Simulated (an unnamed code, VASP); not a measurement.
# Hg: VASP beside the unnamed code

Contents of INCAR:

```
SYSTEM = Hg
PREC     = Accurate       ! precision mode
ENCUT    = 520            ! plane-wave cutoff, eV
EDIFF    = 1E-7           ! SCF threshold, eV
ISMEAR   = -1             ! smearing method
SIGMA    = 0.1            ! smearing width, eV
LREAL    = .False.        ! projectors in reciprocal space
LASPH    = .True.         ! aspherical terms in the spheres
NELM     = 150            ! most SCF steps
ALGO     = Normal         ! electronic algorithm
ISIF     = 2              ! what is computed and relaxed
LWAVE    = .False.        ! write WAVECAR
LCHARG   = .False.        ! write CHGCAR
MAGMOM   = 0 0 0          ! initial moments
LORBIT   = 11             ! projections on sites
LSORBIT  = .True.         ! spin-orbit coupling
GGA_COMPAT= .False.      
LORBMOM  = .True.       
NBANDS   = 23             ! bands
```

Contents of KPOINTS:

```
regular mesh
0
Gamma
  12 12 12
  0 0 0
```

POSCAR

```
Hg
1.0
    0.0000000000      2.2248947353      2.2248947353
    2.2248947353      0.0000000000      2.2248947353
    2.2248947353      2.2248947353      0.0000000000
Hg
1
Direct
    0.0000000000      0.0000000000      0.0000000000
```

Input for the unnamed code:

```yaml
crystal:
  lattice:
    - [0.0, 2.2248947353, 2.2248947353]
    - [2.2248947353, 0.0, 2.2248947353]
    - [2.2248947353, 2.2248947353, 0.0]
  atoms:
    - { symbol: Hg, position: [0.0, 0.0, 0.0] }
hamiltonian:
  xc: lda
  pseudopotentials:
    kind: paw_fr
    paw:
      Hg: "pseudopotentials/Hg.paw"
basis:
  ecutwfc: 420
  fft_grid_basis: typed
kpoints:
  mp_grid: { grid: [12, 12, 12], shift: [0, 0, 0] }
magnetization:
  noncollinear: true
  spin_orbit: true
scf:
  occupations: { method: fermi_dirac, width: 0.1 }
```

Alike in both runs: task single point; functional LDA; k mesh 12 × 12 × 12; occupations fermi-dirac, width 0.1 eV; non-collinear spin, spin-orbit coupling.

|  | VASP | unnamed code |
| --- | --- | --- |
| version | VASP 6.6.1 | unnamed code |
| potentials or method | VASP PAW LDA potentials, release 64 (Hg), cutoff 520 eV | plane waves (420 eV) with PAW, fully relativistic with spin-orbit coupling |
| valence electrons in the cell | 12 | 20 |

|  | VASP | unnamed code | unnamed code less VASP |
| --- | --- | --- | --- |
| net moment per atom (μB) | 0.00 | 0.00 | 0.000 |

LDA's correlation is that of Perdew and Zunger in VASP and of Perdew and Wang (1992) in the unnamed code. VASP's potentials hold 12 valence electrons a cell and the unnamed code's 20, so a difference there can come from the potentials and not from the codes.

How long it took:

- unnamed code: 2.4 s of wall time on 2 threads of an Arm Neoverse V1, started by `dft run input.yaml --threads 2 --pin off --max-ram 5120MiB --backend cpu --events-out ev --progress --plain --runs-dir out`.

Each run was timed once on a shared host, so it is rough. A time includes anything else that the run computed. The unnamed code was a development build.
